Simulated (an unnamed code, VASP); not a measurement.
## One calculation of AlNi3, two programs

```xyz
4
Lattice="3.9633 2.2882 0.8465 -3.9633 2.2882 0.8465 0.0000 -4.5764 0.8465" Properties=species:S:1:pos:R:3 pbc="T T T"
Al    0.0000    0.0000    1.2697
Ni    1.9816    1.1441    0.4232
Ni    0.0000   -2.2882    0.4232
Ni   -1.9816    1.1441    0.4232
```

Alike in both runs: functional PBE; k mesh 18 × 18 × 18; occupations gaussian, width 0.1 eV; no spin polarisation.

The unnamed code relaxed the structure, and its values are those at the end. VASP's run is a single point on that final structure, the one shown.

|  | VASP | unnamed code |
| --- | --- | --- |
| version | VASP 6.6.1 | unnamed code |
| potentials or method | VASP PAW PBE potentials, release 64 (Al, Ni) | scalar-relativistic, plane waves, PAW |
| plane-wave cutoff (eV) | 520 | 420 |
| valence electrons in the cell | 33 | 57 |

|  | VASP | unnamed code | unnamed code less VASP |
| --- | --- | --- | --- |
| gap on the k mesh at the Fermi level (eV) | none | none | - |
| pressure (GPa) | 0.1 | 0.0 | -0.06 |

A gap of «none» marks a metal or a gap that the smearing closes. VASP's potentials hold 33 valence electrons a cell and the unnamed code's 57, so a difference there can come from the potentials and not from the codes.

Time and hardware:

|  | unnamed code | VASP |
| --- | --- | --- |
| wall time | 186 s | not given |
| run on | 4 threads | 1 core |
| processor | Intel Xeon at 2.5 GHz (Skylake/Cascade Lake) | Intel Xeon Platinum 8488C (Sapphire Rapids) |
| launch command | `dft run input.yaml --threads 4 --pin off --max-ram 8192MiB --backend cpu --events-out ev --progress --plain --runs-dir out` | `mpirun -np 1 vasp_std > vasp.out` |

Each run was timed once on a shared host, so it is rough. The unnamed code's time covers its whole relaxation, of 6 steps. The unnamed code was a development build.
